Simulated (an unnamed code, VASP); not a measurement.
## WS2 in VASP and in the unnamed code

Contents of INCAR:

```
PREC = Accurate
ENCUT = 400
EDIFF = 1E-6
ISMEAR = 0
SIGMA = 0.04
LREAL = False
LASPH = True
NELM = 120
ALGO = Normal
ISIF = 2
LWAVE = False
LCHARG = False
LDIPOL = True
IDIPOL = 3
DIPOL = 0.5 0.5 0.620
GGA = PS
IVDW = 12
NBANDS = 20
GGA_COMPAT = False
NELMDL = -8
```

File KPOINTS:

```
regular mesh
0
Gamma
  12 12 1
```

The input POSCAR:

```
WS2
1.0
    3.1203657833      0.0000000000      0.0000000000
   -1.5601828917      2.7023160375      0.0000000000
    0.0000000000      0.0000000000     24.4600000000
S W
2 1
Direct
    0.3333333333      0.6666666667      0.5557566685
    0.3333333333      0.6666666667      0.6843335672
    0.6666666667      0.3333333333      0.6200342741
```

Input for the unnamed code:

```yaml
crystal:
  lattice:
    - [3.1203657833, 0.0, 0.0]
    - [-1.5601828917, 2.7023160375, 0.0]
    - [0.0, 0.0, 24.46]
  atoms:
    - { symbol: S, position: [0.3333333333, 0.6666666667, 0.5557566685] }
    - { symbol: W, position: [0.6666666667, 0.3333333333, 0.6200342741] }
    - { symbol: S, position: [0.3333333333, 0.6666666667, 0.6843335672] }
basis:
  ecutwfc: 420
kpoints:
  mp_grid: { grid: [12, 12, 1] }
hamiltonian:
  xc: pbesol
  dispersion: d3bj
  pseudopotentials: { kind: paw, paw: { folder: soft_1 } }
scf:
  occupations: { method: gaussian, width: 0.04 }
  n_extra_bands: 7
  max_iter: 160
output:
  forces: true
  eigenvalues: true
  write_density: true
  write_potential: true
  elf: true
  volumetric_format: npy
efield:
  axis: 3
  dipole_correction: true
```

Alike in both runs: task single point; functional PBEsol; dispersion D3(BJ); k mesh 12 × 12 × 1; occupations gaussian, width 0.04 eV; no spin polarisation.

|  | VASP | unnamed code |
| --- | --- | --- |
| version | VASP 6.6.1 | unnamed code |
| potentials or method | VASP PAW PBE potentials, release 64 (S, W_sv), cutoff 400 eV | scalar-relativistic, plane waves, PAW |
| valence electrons in the cell | 26 | 26 |

```tsv
	VASP	unnamed code	unnamed code less VASP
gap on the k mesh at the Fermi level (eV)	1.99	1.99	0.000
least direct gap on the mesh (eV)	2.05	2.05	-0.004
rms of the force components (eV/Å)	0.023	0.013	-0.0096
```

VASP's potentials were made for PBE, not for PBEsol, and the unnamed code warns of the same on its side.

Spin-orbit coupling is off throughout.

Time and hardware:

- unnamed code: 2.9 s of wall time on 2 threads of an Intel Xeon 6975P-C (Granite Rapids), started by `dft run input.yaml --threads 2 --pin off --max-ram 5120MiB --backend cpu --events-out ev --progress --plain --runs-dir out`.

Each run was timed once on a shared host, so it is rough. A time includes anything else that the run computed. The unnamed code was a development build.
